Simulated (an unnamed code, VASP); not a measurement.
GaAs: VASP beside the unnamed code

Contents of POSCAR:

```
GaAs
1.0
   -0.0270148127      2.8344011337      2.8344011337
    2.8344011337     -0.0270148127      2.8344011337
    2.8344011337      2.8344011337     -0.0270148127
Ga As
1 1
Direct
   -0.0006033459     -0.0006033459     -0.0006033459
    0.2506033459      0.2506033459      0.2506033459
```

The input INCAR.step1:

```
ALGO = Normal
EDIFF = 1E-4
ENCUT = 520
GGA = PE
ISMEAR = 0
LASPH = T
LCHARG = F
LREAL = F
LWAVE = T
NBANDS = 16
NELM = 60
PREC = Accurate
SIGMA = 0.01
```

File INCAR.step2:

```
ALGO = Normal
EDIFF = 1E-6
ENCUT = 520
ISIF = 2
ISMEAR = 0
ISTART = 1
LASPH = T
LCHARG = F
LMIXTAU = T
LREAL = F
LWAVE = F
METAGGA = R2SCAN
NBANDS = 16
NELM = 60
PREC = Accurate
SIGMA = 0.01
```

KPOINTS

```
k-points
0
Gamma
  8 8 8
```

Input for the unnamed code:

```yaml
crystal:
  lattice:
    - [-0.0270148127, 2.8344011337, 2.8344011337]
    - [2.8344011337, -0.0270148127, 2.8344011337]
    - [2.8344011337, 2.8344011337, -0.0270148127]
  atoms:
    - { symbol: Ga, position: [-0.0006033459, -0.0006033459, -0.0006033459] }
    - { symbol: As, position: [0.2506033459, 0.2506033459, 0.2506033459] }
kpoints:
  mp_grid: { grid: [8, 8, 8] }
  band_path:
    path:
      - [0.0, 0.0, 0.0]
      - [-0.5, -0.5, 0.0]
      - [-0.375, -0.375, 0.25]
      - [-0.375, 0.0, 0.375]
      - [0.0, 0.0, 0.5]
      - [-0.5, -0.25, 0.25]
    npoints: 1
hamiltonian:
  xc: r2scan
scf:
  occupations: { method: fixed }
  n_extra_bands: 4
output:
  forces: true
  stress: true
  eigenvalues: true
  write_density: true
  write_potential: true
  elf: true
  volumetric_format: npy
```

Change from the starting cell: epitaxial_111 strain +1.0%.

Alike in both runs: task single point; functional r2SCAN; k mesh 8 × 8 × 8; no spin polarisation.

|  | VASP | unnamed code |
| --- | --- | --- |
| version | VASP 6.6.1 | unnamed code |
| potentials or method | VASP PAW PBE potentials, release 64 (Ga_d, As) | plane waves, PAW |
| plane-wave cutoff (eV) | 520 | 500 |
| occupations | gaussian, width 0.01 eV | fixed |
| valence electrons in the cell | 18 | 28 |

The unnamed code gave:

| Item | Value |
| --- | --- |
| gap on the k mesh at the Fermi level (eV) | 0.77 |
| pressure (GPa) | -1.1 |
| traceless stress, the component that is largest in VASP (GPa) | 0.56 |

Question: Which values does VASP return?

Answer: gap on the k mesh at the Fermi level (eV): 0.75; pressure (GPa): -1.0; traceless stress, the component that is largest in VASP (GPa): 0.56.

VASP's potentials were made for PBE, not for r2SCAN. VASP's potentials hold 18 valence electrons a cell and the unnamed code's 28, so a difference there can come from the potentials and not from the codes.

Run times:

|  | VASP | unnamed code |
| --- | --- | --- |
| wall time | not given | 5.4 s |
| run on | 1 core | 2 threads |
| processor | Intel Xeon Platinum 8375C (Ice Lake) | AMD EPYC 7R13 (Zen 3) |
| launch command | `mpirun -np 1 vasp_std > vasp.out` | `dft run input.yaml --threads 2 --pin off --max-ram 29491MiB --backend cpu --events-out ev --progress --plain --runs-dir out` |

Each run was timed once on a shared host, so it is rough. A time includes anything else that the run computed. The unnamed code was a development build.
